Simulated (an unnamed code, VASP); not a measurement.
Na2H5: VASP beside the unnamed code

```
Na H
1.0
     3.16770    0.00000    0.00000
     0.00000    3.35245    0.00000
    -1.06105    0.00000    9.71135
Na H
2 5
Direct
  0.05848 0.00000 0.67310
  0.94152 0.00000 0.32690
  0.56406 0.50000 0.69117
  0.43594 0.50000 0.30883
  0.10393 0.00000 0.02259
  0.89607 0.00000 0.97741
  0.50000 0.00000 0.50000
```

Change from the starting cell: species swapped into the Ta2O5 type (P2/m, No. 10).

Alike in both runs: task relaxation of cell and atoms; functional PBE; k mesh 12 × 12 × 4; occupations gaussian, width 0.1 eV; no spin polarisation.

```csv
,VASP,unnamed code
version,VASP 6.6.1,unnamed code
potentials or method,"VASP PAW PBE potentials, release 64 (Na_pv, H)","scalar-relativistic, plane waves, PAW"
plane-wave cutoff (eV),600,420
valence electrons in the cell,19,23
```

|  | VASP | unnamed code | unnamed code less VASP |
| --- | --- | --- | --- |
| gap on the k mesh at the Fermi level, each at its own relaxed structure (eV) | none | none | - |
| relaxed volume (Å³/atom) | 14.81 | 14.97 | +0.164 |
| relaxed length of the cell vector where the two differ most in proportion (Å) | 9.781 | 9.842 | +0.0613 |

A gap of «none» marks a metal or a gap that the smearing closes. VASP's potentials hold 19 valence electrons a cell and the unnamed code's 23, so a difference there can come from the potentials and not from the codes.

Time and hardware:

|  | VASP | unnamed code |
| --- | --- | --- |
| wall time | not given | 43 s |
| run on | 1 core | 1 thread |
| processor | Intel Xeon 6975P-C (Granite Rapids) | AMD EPYC 9R45 (Zen 5) |
| launch command | `mpirun -np 1 vasp_std > vasp.out` | `dft run input.yaml --threads 1 --pin off --max-ram 2560MiB --backend cpu --events-out ev --progress --plain --runs-dir out` |

Each run was timed once on a shared host, so it is rough. The unnamed code's time covers its whole relaxation, of 7 steps. The unnamed code was a development build. These times show the scale of the cost.
